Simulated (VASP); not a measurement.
# Si2P3 (P-3m1) in VASP: notebook

Runs on Si2P3. Level: PBE. Tasks: single point.

All numbers are computed with VASP 6.6.1; they aren't measurements. Logs are shortened: lines on timing, memory, paths and dates and some standing lists are left out, and cuts for length are marked.

## 1. The cell of the first run

It takes space group P-3m1 (No. 164, trigonal). Conventional cell: a = 3.497 Å, b = 3.497 Å, c = 23.210 Å, α = 90.00°, β = 90.00°, γ = 120.00°. Si (site symmetry 3m) has 3 P at 2.26 Å and 1 Si at 2.35 Å within 3.0 Å. Within 3.0 Å of Si (site symmetry 3m) lie 3 P at 2.26 Å and 1 Si at 2.35 Å. Within 3.1 Å of P (site symmetry 3m) lie 3 P at 2.35 Å. Within 3.0 Å of P (site symmetry 3m) lie 3 Si at 2.26 Å. Within 3.0 Å of P (site symmetry 3m) lie 3 Si at 2.26 Å.

## 2. Single point, PBE

INCAR reads:

```
SYSTEM = Si2P3
PREC = Accurate
ENCUT = 520
EDIFF = 1E-6
ISMEAR = 0
SIGMA = 0.01
LREAL = .False.
LASPH = .True.
NELM = 80
ALGO = Normal
ISIF = 2
LWAVE = .False.
LCHARG = .False.
GGA = PE
NBANDS = 34
```

KPOINTS reads:

```
Automatic mesh
0
Gamma
  12 12 2
  0 0 0
```

POSCAR reads:

```
Si2P3
1.0
    3.4966146599      0.0000000000      0.0000000000
   -1.7483073300      3.0281571227      0.0000000000
    0.0000000000      0.0000000000     23.2103732222
Si P
4 6
Direct
    0.6666666667      0.3333333333      0.3642823861
    0.6666666667      0.3333333333      0.2631143433
    0.3333333333      0.6666666667      0.6357176139
    0.3333333333      0.6666666667      0.7368856567
    0.3333333333      0.6666666667      0.0258375258
    0.6666666667      0.3333333333      0.9741624742
    0.3333333333      0.6666666667      0.4084700104
    0.0000000000      0.0000000000      0.2189270816
    0.6666666667      0.3333333333      0.5915299896
    0.0000000000      0.0000000000      0.7810729184
```

Potentials or basis: VASP PAW PBE potentials, release 64 (Si, P).

Command:

```sh
$ cat potpaw_PBE.64/Si/POTCAR potpaw_PBE.64/P/POTCAR > POTCAR
$ mpirun -np 1 vasp_std > vasp.out
```

OUTCAR:

```text
SYSTEM = Si2P3
   PREC = Accurate
   ENCUT = 520
   EDIFF = 1E-6
   ISMEAR = 0
   LREAL = .False.
   LASPH = .True.
   NELM = 80
   ISIF = 2
   GGA = PE

 ion  position               nearest neighbor table
   1  0.667  0.333  0.364-   7 2.26   7 2.26   7 2.26   2 2.35
   2  0.667  0.333  0.263-   8 2.26   8 2.26   8 2.26   1 2.35
   3  0.333  0.667  0.636-   9 2.26   9 2.26   9 2.26   4 2.35
   4  0.333  0.667  0.737-  10 2.26  10 2.26  10 2.26   3 2.35
   5  0.333  0.667  0.026-   6 2.35   6 2.35   6 2.35
   6  0.667  0.333  0.974-   5 2.35   5 2.35   5 2.35
   7  0.333  0.667  0.408-   1 2.26   1 2.26   1 2.26
   8  0.000  0.000  0.219-   2 2.26   2 2.26   2 2.26
   9  0.667  0.333  0.592-   3 2.26   3 2.26   3 2.26
  10  0.000  0.000  0.781-   4 2.26   4 2.26   4 2.26

  LATTYP: Found a hexagonal cell.
 ALAT       =     3.4966146599
 C/A-ratio  =     6.6379557028

  Lattice vectors:

 A1 = (   3.4966146599,   0.0000000000,   0.0000000000)
 A2 = (  -1.7483073300,   3.0281571227,   0.0000000000)
 A3 = (   0.0000000000,   0.0000000000,  23.2103732222)

Analysis of symmetry for initial positions (statically):
=====================================================================
 Subroutine PRICEL returns:
 Original cell was already a primitive cell.

 Routine SETGRP: Setting up the symmetry group for a
 hexagonal supercell.

 Subroutine GETGRP returns: Found 12 space group operations
 (whereof 12 operations were pure point group operations)
 out of a pool of 24 trial point group operations.

The static configuration has the point symmetry D_3d.

Analysis of symmetry for dynamics (positions and initial velocities):
=====================================================================
 Subroutine PRICEL returns:
 Original cell was already a primitive cell.

 Routine SETGRP: Setting up the symmetry group for a
 hexagonal supercell.

 Subroutine GETGRP returns: Found 12 space group operations
 (whereof 12 operations were pure point group operations)
 out of a pool of 24 trial point group operations.

The dynamic configuration has the point symmetry D_3d.

 Subroutine INISYM returns: Found 12 space group operations
 (whereof 12 operations are pure point group operations),
 and found     1 'primitive' translations

----------------------------------------------------------------------------------------

                                     Primitive cell

  volume of cell :     245.7584

  direct lattice vectors                    reciprocal lattice vectors
     3.496614660  0.000000000  0.000000000     0.285990908  0.165116927  0.000000000
    -1.748307330  3.028157123  0.000000000     0.000000000  0.330233855  0.000000000
     0.000000000  0.000000000 23.210373222     0.000000000  0.000000000  0.043084184

  length of vectors
     3.496614660  3.496614660 23.210373222     0.330233855  0.330233855  0.043084184

  position of ions in fractional coordinates (direct lattice)
     0.666666667  0.333333333  0.364282386
     0.666666667  0.333333333  0.263114343
     0.333333333  0.666666667  0.635717614
     0.333333333  0.666666667  0.736885657
     0.333333333  0.666666667  0.025837526
     0.666666667  0.333333333  0.974162474
     0.333333333  0.666666667  0.408470010
     0.000000000  0.000000000  0.218927082
     0.666666667  0.333333333  0.591529990
     0.000000000  0.000000000  0.781072918

  ion indices of the primitive-cell ions
   primitive index   ion index
                 1           1
                 2           2
                 3           3
                 4           4
                 5           5
                 6           6
                 7           7
                 8           8
                 9           9
                10          10

----------------------------------------------------------------------------------------

 KPOINTS: Automatic mesh

Automatic generation of k-mesh.
 Grid dimensions read from file:
 generate k-points for:   12   12    2

 Generating k-lattice:

  Cartesian coordinates                     Fractional coordinates (reciprocal lattice)
     0.023832576  0.013759744  0.000000000     0.083333333  0.000000000  0.000000000
     0.000000000  0.027519488  0.000000000     0.000000000  0.083333333  0.000000000
     0.000000000  0.000000000  0.021542092     0.000000000  0.000000000  0.500000000

  Length of vectors
     0.027519488  0.027519488  0.021542092

  Shift w.r.t. Gamma in fractional coordinates (k-lattice)
     0.000000000  0.000000000  0.000000000

 Subroutine IBZKPT returns following result:
 ===========================================

 Found     38 irreducible k-points:

 Following reciprocal coordinates:
            Coordinates               Weight
  0.000000  0.000000  0.000000      1.000000
  0.083333 -0.000000  0.000000      6.000000
  0.166667 -0.000000  0.000000      6.000000
  0.250000  0.000000  0.000000      6.000000
  0.333333  0.000000  0.000000      6.000000
  0.416667 -0.000000  0.000000      6.000000
[... 16 lines left out ...]
  0.250000  0.000000  0.500000      6.000000
  0.333333  0.000000  0.500000      6.000000
 [... further k-points ...]
   k-points           NKPTS =     38   k-points in BZ     NKDIM =     38   number of bands    NBANDS=     34
   number of dos      NEDOS =    301   number of ions     NIONS =     10
   total plane-waves  NPLWV = 141120
   dimension x,y,z NGX =    28 NGY =   28 NGZ =  180
   dimension x,y,z NGXF=    56 NGYF=   56 NGZF=  360
   ions per type =               4   6
   NGX,Y,Z   is equivalent  to a cutoff of  13.31, 13.31, 12.89 a.u.
   NGXF,Y,Z  is equivalent  to a cutoff of  26.63, 26.63, 25.79 a.u.
 SYSTEM =  Si2P3
   PREC   = accura    normal or accurate (medium, high low for compatibility)
   ISTART =      0    job   : 0-new  1-cont  2-samecut
   ICHARG =      2    charge: 1-file 2-atom 10-const
   ISPIN  =      1    spin polarized calculation?
   LNONCOLLINEAR =      F non collinear calculations
   LSORBIT =      F    spin-orbit coupling
   LASPH  =      T    aspherical Exc in radial PAW
   ENCUT  =  520.0 eV  38.22 Ry    6.18 a.u.   6.50  6.50 43.16*2*pi/ulx,y,z
   NELM   =     80;   NELMIN=  2; NELMDL= -5     # of ELM steps
   EDIFF  = 0.1E-05   stopping-criterion for ELM
   LREAL  =      F    real-space projection
   EDIFFG = 0.1E-04   stopping-criterion for IOM
   NSW    =      0    number of steps for IOM
   IBRION =     -1    ionic relax: 0-MD 1-quasi-New 2-CG
   NFREE  =      0    steps in history (QN), initial steepest desc. (CG)
   ISIF   =      2    stress and relaxation
   ISYM   =      2    0-nonsym 1-usesym 2-fastsym
   POTIM  = 0.5000    time-step for ionic-motion
   TEBEG  =    0.0;   TEEND  =   0.0 temperature during run
   PSTRESS=    0.0 pullay stress
   NELECT =      46.0000    total number of electrons
   NUPDOWN=      -1.0000    fix difference up-down
   EMIN   =  10.00;   EMAX   =-10.00  energy-range for DOS
   EFERMI =   0.00;   METHOD = LEGACY
   ISMEAR =     0;   SIGMA  =   0.01  broadening in eV -4-tet -1-fermi 0-gaus
   EFERMI_NEDOS =   21; number of points for ismear=-14 and -15
   IALGO  =     38    algorithm
   IMIX   =      4    mixing-type and parameters
     AMIX     =   0.40;   BMIX     =  1.00
     AMIX_MAG =   1.60;   BMIX_MAG =  1.00
  volume/ion in A,a.u.               =      24.58       165.85
  Fermi-wavevector in a.u.,A,eV,Ry     =   0.936465  1.769661 11.931845  0.876966
  Thomas-Fermi vector in A             =   2.063477
   LORBIT       =      0    0 simple, 1 ext, 2 COOP (PROOUT), +10 PAW based schemes
   GGA     = PE    functional components
   LHFCALC =     F    Hartree Fock is set to
   AEXX    =    0.0000 exact exchange contribution
   IVDW    =     0    specifies the selected vdW correction
   LEPSILON=     F    determine dielectric tensor
   LRPA    =     F    only Hartree local field effects (RPA)
 non-spin polarized calculation
 Gauss-broadening in eV      SIGMA  =   0.01
  energy-cutoff  :      520.00
  volume of cell :      245.76
 maximum number of plane-waves:      6735
 NGX is ok and might be reduce to    28
   NGX = 13   NGY = 13   NGZ = 87

 number of electron      46.0000000 magnetization

 Free energy of the ion-electron system (eV)
  ---------------------------------------------------
  ext. energy  EPLUGINS =         0.00000000
  ---------------------------------------------------
  free energy    TOTEN  =       -54.95936174 eV

  energy without entropy =      -54.95936174  energy(sigma->0) =      -54.95936174

 E-fermi :   3.3641     XC(G=0):  -8.2772

 val. band max:        3.3012947505   @ k =   0.0833  -0.0000   0.5000
 cond. band min:       4.4827580829   @ k =   0.4167  -0.0000   0.5000
 fundamental gap:      1.1814633324
 Fermi energy:         3.3641209936

 k-point     1 :       0.0000    0.0000    0.0000
  band No.  band energies     occupation
      1     -10.4534      2.00000
      2      -9.9631      2.00000
      3      -9.9551      2.00000
      4      -9.3530      2.00000
      5      -9.3406      2.00000
      6      -3.7302      2.00000
[... 26 lines left out ...]
     33       6.6984      0.00000
     34       6.7113      0.00000

 k-point     2 :       0.0833   -0.0000    0.0000
  band No.  band energies     occupation
      1     -10.3586      2.00000
      2      -9.8661      2.00000
      3      -9.8581      2.00000
      4      -9.2590      2.00000
      5      -9.2466      2.00000
      6      -3.6671      2.00000
[... 26 lines left out ...]
     33       7.3882      0.00000
     34       7.4020      0.00000
[... 775 lines left out ...]
     33       7.7057      0.00000
     34       7.7243      0.00000

 k-point    24 :       0.3333    0.0000    0.5000
  band No.  band energies     occupation
      1      -9.0022      2.00000
      2      -8.4774      2.00000
      3      -8.4697      2.00000
      4      -7.9496      2.00000
      5      -7.9384      2.00000
      6      -4.3865      2.00000
[... 26 lines left out ...]
     33       7.7213      0.00000
     34       7.7476      0.00000

 [... further k-points ...]

------------------------ aborting loop because EDIFF is reached ----------------------------------------

  FORCE on cell =-STRESS in cart. coord.  units (eV):
  Direction    XX          YY          ZZ          XY          YZ          ZX
  --------------------------------------------------------------------------------------
  -------------------------------------------------------------------------------------
  Total       -0.2540767     -0.2540767     -0.2269686      0.0000000      0.0000000      0.0000000
  in kB       -1.6564073     -1.6564073     -1.4796810      0.0000000      0.0000000      0.0000000
  external PRESSURE =      -1.5974986 kB  Pullay stress =       0.0000000 kB

 VOLUME and BASIS-vectors are now :
 -----------------------------------------------------------------------------
  energy-cutoff  :      520.00
  volume of cell :      245.76
      direct lattice vectors                 reciprocal lattice vectors
     3.496614660  0.000000000  0.000000000     0.285990908  0.165116927  0.000000000
    -1.748307330  3.028157123  0.000000000     0.000000000  0.330233855  0.000000000
     0.000000000  0.000000000 23.210373222     0.000000000  0.000000000  0.043084184

 POSITION                                       TOTAL-FORCE (eV/Angst)
 -----------------------------------------------------------------------------------
      1.74831      1.00939      8.45513         0.000000      0.000000      0.020730
      1.74831      1.00939      6.10698        -0.000000     -0.000000     -0.020736
     -0.00000      2.01877     14.75524        -0.000000     -0.000000     -0.020730
     -0.00000      2.01877     17.10339         0.000000      0.000000      0.020736
     -0.00000      2.01877      0.59970         0.000000      0.000000     -0.060751
      1.74831      1.00939     22.61067        -0.000000      0.000000      0.060751
     -0.00000      2.01877      9.48074         0.000000     -0.000000     -0.027093
      0.00000      0.00000      5.08138        -0.000000     -0.000000      0.027295
      1.74831      1.00939     13.72963         0.000000      0.000000      0.027093
      0.00000      0.00000     18.12899         0.000000      0.000000     -0.027295
 -----------------------------------------------------------------------------------
    total drift:                               -0.000000      0.000000      0.000000

  FREE ENERGIE OF THE ION-ELECTRON SYSTEM (eV)
  ---------------------------------------------------
  free  energy   TOTEN  =       -54.9593617447 eV

  energy  without entropy=      -54.9593617447  energy(sigma->0) =      -54.95936174
```

Run time: 6.6 min. Hardware: 1 thread of Intel Xeon Platinum 8259CL at 2.50GHz (Skylake/Cascade Lake), shared host; peak memory 0.5 GiB.

What came out:

| Quantity | Value |
| --- | --- |
| Free energy | -54.9594 eV |
| Pressure | -0.2 GPa |
| Largest force | 0.061 eV/Å |
| Band gap on the k mesh | 1.18 eV (least direct gap 1.60 eV) |

Forces in eV/Å, atoms in the order of the input:
```
Si   0.000  0.000  0.021
Si   0.000  0.000 -0.021
Si   0.000  0.000 -0.021
Si   0.000  0.000  0.021
P    0.000  0.000 -0.061
P    0.000  0.000  0.061
P    0.000  0.000 -0.027
P    0.000  0.000  0.027
P    0.000  0.000  0.027
P    0.000  0.000 -0.027
```

Levels at points of the mesh, in eV from the valence-band top:
| k point | band 21 | band 22 | band 23 | band 24 | band 25 | band 26 |
| --- | --- | --- | --- | --- | --- | --- |
| (0.00, 0.00, 0.00) | -0.62 | -0.24 | -0.21 | 1.59 | 2.70 | 2.70 |
| (0.50, 0.00, 0.00) | -1.62 | -0.97 | -0.96 | 1.18 | 1.54 | 1.58 |
| (0.00, 0.00, 0.50) | -0.62 | -0.60 | -0.01 | 1.58 | 2.70 | 2.70 |
| (0.50, 0.00, 0.50) | -1.62 | -0.98 | -0.94 | 1.18 | 1.55 | 1.58 |

Caveat: this functional lacks dispersion, which binds the layers, so the pressure and a relaxed spacing across them are unreliable. A k mesh can miss the band edges.

## 3. Single point, PBE

INCAR reads:

```
ALGO = Normal
EDIFF = 1E-6
ENCUT = 500
GGA = PE
GGA_COMPAT = F
ISIF = 2
ISMEAR = 0
LASPH = T
LCHARG = F
LREAL = F
LWAVE = F
NBANDS = 20
NELM = 120
PREC = Accurate
SIGMA = 0.2
```

KPOINTS reads:

```
k-points
0
Gamma
  5 5 3
```

POSCAR reads:

```
Si2P3
1.0
    3.4621177340      0.0000000000      0.0000000000
   -1.7310588670      2.9982819085      0.0000000000
    0.0000000000      0.0000000000      7.9451308382
Si P
2 3
Direct
    0.6666666667      0.3333333333      0.8038672380
    0.3333333333      0.6666666667      0.1961327620
    0.6666666667      0.3333333333      0.3464943928
    0.3333333333      0.6666666667      0.6535056072
    0.0000000000      0.0000000000      0.0000000000
```

Potentials or basis: VASP PAW PBE potentials, release 64 (Si, P).

Command:

```sh
$ cat potpaw_PBE.64/Si/POTCAR potpaw_PBE.64/P/POTCAR > POTCAR
$ mpirun -np 1 vasp_std > vasp.out
```

It took 28 s on 1 thread of AMD EPYC 7R43 (Zen 3), shared host; peak memory 0.16 GiB.

Results (log left out):

* Free energy: -26.3003 eV
* Pressure: -0.2 GPa
* Largest force: 0.075 eV/Å
* Band gap on the k mesh: zero (an odd number of electrons rules out a gap without spin polarisation)

Forces in eV/Å, atoms in the order of the input:
```
Si   0.000  0.000 -0.075
Si   0.000  0.000  0.075
P    0.000  0.000 -0.075
P    0.000  0.000  0.075
P    0.000  0.000  0.000
```

Stress tensor (GPa, compression positive):
```
-0.12  0.00  0.00
 0.00 -0.12  0.00
 0.00  0.00 -0.37
```

Levels at points of the mesh, in eV from the Fermi level:
| k point | band 8 | band 9 | band 10 | band 11 | band 12 | band 13 | band 14 | band 15 |
| --- | --- | --- | --- | --- | --- | --- | --- | --- |
| (0.00, 0.00, 0.00) | -0.38 | -0.38 | -0.07 | -0.07 | 1.56 | 2.90 | 2.94 | 2.94 |

Caveat: the k points lie up to 0.42 Å⁻¹ apart, too coarse for converged energies and pressures of a metal.
